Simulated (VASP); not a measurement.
# Ir12S in VASP: single point with PBE+D3(BJ)

Aim: the single point of Ir12S with PBE+D3(BJ).

Program: VASP 6.6.1. These are calculated values, not measurements. Logs are shortened: lines on timing, memory, paths and dates and some standing lists are left out, and cuts for length are marked.

### Step 1. The cell of the first run

The cell holds a slab with vacuum, 13 atoms: a = 5.431 Å, b = 5.431 Å, c = 21.001 Å, α = 90.00°, β = 90.00°, γ = 90.00°.

### Step 2. Single point, PBE+D3(BJ)

INCAR reads:

```
SYSTEM = Ir12S
ALGO     = Normal         ! electronic algorithm
DIPOL    = 0.5 0.5 0.297
EDIFF    = 1E-6           ! SCF threshold, eV
ENCUT    = 520            ! plane-wave cutoff, eV
GGA      = PE             ! functional
IDIPOL   = 3            
ISIF     = 2              ! what is computed and relaxed
ISMEAR   = 0              ! smearing method
IVDW     = 12             ! dispersion correction
LASPH    = .TRUE.         ! aspherical terms in the spheres
LCHARG   = .FALSE.        ! write CHGCAR
LDIPOL   = .TRUE.       
LREAL    = .FALSE.        ! projectors in reciprocal space
LWAVE    = .FALSE.        ! write WAVECAR
NBANDS   = 69             ! bands
NELM     = 80             ! most SCF steps
PREC     = Accurate       ! precision mode
SIGMA    = 0.1            ! smearing width, eV
```

KPOINTS reads:

```
k-points
0
G
  5 5 1
  0 0 0
```

POSCAR reads:

```
Ir12S
1.0
    5.4309029918      0.0000000000      0.0000000000
    0.0000000000      5.4309029918      0.0000000000
    0.0000000000      0.0000000000     21.0013955423
Ir S
12 1
Direct
    0.2500000000      0.2500000000      0.1904635333
    0.2500000000      0.7500000000      0.1904635333
    0.7500000000      0.2500000000      0.1904635333
    0.7500000000      0.7500000000      0.1904635333
    0.0000000000      0.0000000000      0.2785823619
    0.0000000000      0.5000000000      0.2785823619
    0.5000000000      0.0000000000      0.2785823619
    0.5000000000      0.5000000000      0.2785823619
    0.2500000000      0.2500000000      0.3667087517
    0.2500000000      0.7500000000      0.3667087517
    0.7500000000      0.2500000000      0.3667087517
    0.7500000000      0.7500000000      0.3667087517
    0.2500000000      0.2500000000      0.5238411667
```

Potentials or basis: VASP PAW PBE potentials, release 64 (Ir, S).

Run with:

```sh
$ cat potpaw_PBE.64/Ir/POTCAR potpaw_PBE.64/S/POTCAR > POTCAR
$ mpirun -np 1 vasp_std > vasp.out
```

OUTCAR:

```text
SYSTEM = Ir12S
   EDIFF = 1E-6
   ENCUT = 520
   GGA = PE
   ISIF = 2
   ISMEAR = 0
   IVDW = 12
   LASPH = .TRUE.
   LREAL = .FALSE.
   NELM = 80
   PREC = Accurate
 IVDW          = 12

 ion  position               nearest neighbor table
   1  0.250  0.250  0.190-   5 2.67   6 2.67   7 2.67   8 2.67   2 2.72   3 2.72   2 2.72   3 2.72

   2  0.250  0.750  0.190-   5 2.67   6 2.67   7 2.67   8 2.67   1 2.72   4 2.72   1 2.72   4 2.72

   3  0.750  0.250  0.190-   5 2.67   6 2.67   7 2.67   8 2.67   1 2.72   4 2.72   4 2.72   1 2.72
[... 15 lines left out ...]
  11  0.750  0.250  0.367-   5 2.67   6 2.67   7 2.67   8 2.67   9 2.72  12 2.72  12 2.72   9 2.72

  12  0.750  0.750  0.367-   5 2.67   6 2.67   7 2.67   8 2.67  10 2.72  11 2.72  11 2.72  10 2.72

  13  0.250  0.250  0.524-

  LATTYP: Found a simple tetragonal cell.
 ALAT       =     5.4309029918
 C/A-ratio  =     3.8670172481

  Lattice vectors:

 A1 = (   5.4309029918,   0.0000000000,   0.0000000000)
 A2 = (   0.0000000000,   5.4309029918,   0.0000000000)
 A3 = (   0.0000000000,   0.0000000000,  21.0013955423)

Analysis of symmetry for initial positions (statically):
=====================================================================
 Subroutine PRICEL returns:
 Original cell was already a primitive cell.

 Routine SETGRP: Setting up the symmetry group for a
 simple tetragonal supercell.

 Subroutine GETGRP returns: Found  8 space group operations
 (whereof  2 operations were pure point group operations)
 out of a pool of 16 trial point group operations.

The static configuration has the point symmetry C_1h.
 The point group associated with its full space group is C_4v.

Analysis of symmetry for dynamics (positions and initial velocities):
=====================================================================
 Subroutine PRICEL returns:
 Original cell was already a primitive cell.

 Routine SETGRP: Setting up the symmetry group for a
 simple tetragonal supercell.

 Subroutine GETGRP returns: Found  8 space group operations
 (whereof  2 operations were pure point group operations)
 out of a pool of 16 trial point group operations.

The dynamic configuration has the point symmetry C_1h.
 The point group associated with its full space group is C_4v.

 Subroutine INISYM returns: Found  8 space group operations
 (whereof  2 operations are pure point group operations),
 and found     1 'primitive' translations

----------------------------------------------------------------------------------------

                                     Primitive cell

[... 115 lines left out ...]
  Fermi-wavevector in a.u.,A,eV,Ry     =   0.931206  1.759724 11.798215  0.867144
  Thomas-Fermi vector in A             =   2.057675
   LORBIT       =      0    0 simple, 1 ext, 2 COOP (PROOUT), +10 PAW based schemes
   GGA     = PE    functional components
   LHFCALC =     F    Hartree Fock is set to
   AEXX    =    0.0000 exact exchange contribution
   IVDW    =    12    specifies the selected vdW correction
   LEPSILON=     F    determine dielectric tensor
   LRPA    =     F    only Hartree local field effects (RPA)
 non-spin polarized calculation
 Gauss-broadening in eV      SIGMA  =   0.10
  energy-cutoff  :      520.00
  volume of cell :      619.43
 maximum number of plane-waves:     16712
   NGX = 21   NGY = 21   NGZ = 79

 dipolmoment           0.000000      0.000000     -0.185684 electrons x Angstroem

 number of electron     113.9999979 magnetization

 dipolmoment           0.000000      0.000000      0.227906 electrons x Angstroem

 Free energy of the ion-electron system (eV)
  ---------------------------------------------------
  ext. energy  EPLUGINS =         0.00000000
  ---------------------------------------------------
  free energy    TOTEN  =       -97.46963006 eV

  energy without entropy =      -97.37203381  energy(sigma->0) =      -97.42083194

 E-fermi :  -1.2173     XC(G=0):  -5.3168

 val. band max:       -1.2467957421   @ k =   0.0000   0.0000   0.0000
 cond. band min:      -1.1964645620   @ k =   0.4000   0.0000   0.0000
 fundamental gap:      0.0503311801
 Fermi energy:        -1.2173371071

 k-point     1 :       0.0000    0.0000    0.0000
  band No.  band energies     occupation
      1     -11.6193      2.00000
      2     -11.1044      2.00000
      3      -8.6125      2.00000
      4      -8.6125      2.00000
      5      -8.5492      2.00000
      6      -8.3865      2.00000
[... 421 lines left out ...]
     68      -0.2291      0.00000
     69      -0.2204      0.00000

------------------------ aborting loop because EDIFF is reached ----------------------------------------

 vacuum level on the upper side and lower side of the slab       (xc-potential included)         0.508        -0.844

 Edisp (eV)   -5.61445

 E8    (eV) :    -2.7296

  FORCE on cell =-STRESS in cart. coord.  units (eV):
  Direction    XX          YY          ZZ          XY          YZ          ZX
  --------------------------------------------------------------------------------------
  -------------------------------------------------------------------------------------
  Total     -10.84164   -10.84164    -7.30889     0.00000     0.00000     0.00000
  in kB     -28.04229   -28.04229   -18.90469     0.00000     0.00000     0.00000
  external pressure =      -25.00 kB  Pullay stress =        0.00 kB

 VOLUME and BASIS-vectors are now :
 -----------------------------------------------------------------------------
  energy-cutoff  :      520.00
  volume of cell :      619.43
      direct lattice vectors                 reciprocal lattice vectors
     5.430902992  0.000000000  0.000000000     0.184131442  0.000000000  0.000000000
     0.000000000  5.430902992  0.000000000     0.000000000  0.184131442  0.000000000
     0.000000000  0.000000000 21.001395542     0.000000000  0.000000000  0.047615883

 POSITION                                       TOTAL-FORCE (eV/Angst)
 -----------------------------------------------------------------------------------
      1.35773      1.35773      4.00000         0.000000     -0.000000      0.078737
      1.35773      4.07318      4.00000         0.000000     -0.000000     -0.033309
      4.07318      1.35773      4.00000        -0.000000      0.000000     -0.033309
      4.07318      4.07318      4.00000         0.000000      0.000000     -0.144829
      0.00000      0.00000      5.85062         0.079314      0.079314      0.030510
      0.00000      2.71545      5.85062         0.079314     -0.079314      0.030510
      2.71545      0.00000      5.85062        -0.079314      0.079314      0.030510
      2.71545      2.71545      5.85062        -0.079314     -0.079314      0.030510
      1.35773      1.35773      7.70140        -0.000000      0.000000      1.675012
      1.35773      4.07318      7.70140        -0.000000     -0.000000      0.254558
      4.07318      1.35773      7.70140        -0.000000      0.000000      0.254558
      4.07318      4.07318      7.70140         0.000000      0.000000      0.079314
      1.35773      1.35773     11.00140        -0.000000     -0.000000     -2.252769
 -----------------------------------------------------------------------------------
    total drift:                                0.000000      0.000000     -0.000061

  FREE ENERGIE OF THE ION-ELECTRON SYSTEM (eV)
  ---------------------------------------------------
  free  energy   TOTEN  =      -103.0840838598 eV

  energy  without entropy=     -102.9864876031  energy(sigma->0) =     -103.03528573

 vacuum level on the upper side and lower side of the slab         5.334         3.951
```

OSZICAR:

```text
N       E                     dE             d eps       ncg     rms          rms(c)
DAV:   1     0.106562807487E+04    0.10656E+04   -0.44251E+04   828   0.138E+03
DAV:   2     0.287093142039E+02   -0.10369E+04   -0.95707E+03   861   0.410E+02
DAV:   3    -0.964148671814E+02   -0.12512E+03   -0.11591E+03  1088   0.127E+02
DAV:   4    -0.106294142282E+03   -0.98793E+01   -0.91599E+01  1200   0.335E+01
[... 27 lines left out ...]
DAV:  32    -0.974696256733E+02   -0.29433E-05   -0.81834E-07   485   0.260E-03    0.313E-03
DAV:  33    -0.974696266750E+02   -0.10018E-05   -0.13515E-07   459   0.176E-03    0.341E-03
DAV:  34    -0.974696284967E+02   -0.18217E-05   -0.19874E-07   472   0.116E-03    0.184E-03
DAV:  35    -0.974696295457E+02   -0.10490E-05   -0.13086E-07   459   0.869E-04    0.940E-04
DAV:  36    -0.974696300639E+02   -0.51818E-06   -0.73388E-08   459   0.720E-04
   1 F= -.10308408E+03 E0= -.10303529E+03  d E =-.975963E-01
```

Wall time 14 min (1 thread of Intel Xeon Platinum 8488C (Sapphire Rapids), shared host); peak memory 0.66 GiB.

What came out:

- Free energy: -103.0841 eV
- Largest force: 2.253 eV/Å
- Band gap on the k mesh: zero (bands 57 and 58 overlap by 1.08 eV)
- Dispersion energy per atom: -0.432 eV

Forces on the atoms (eV/Å):
```
Ir   0.000  0.000  0.079
Ir   0.000  0.000 -0.033
Ir   0.000  0.000 -0.033
Ir   0.000  0.000 -0.145
Ir   0.079  0.079  0.031
Ir   0.079 -0.079  0.031
Ir  -0.079  0.079  0.031
Ir  -0.079 -0.079  0.031
Ir   0.000  0.000  1.675
Ir   0.000  0.000  0.255
Ir   0.000  0.000  0.255
Ir   0.000  0.000  0.079
S    0.000  0.000 -2.253
```

Caveat: spin-orbit coupling is left out, which moves the levels of the heavy elements.

The gap in the log of VASP goes by the Fermi energy; the results here count the filled bands.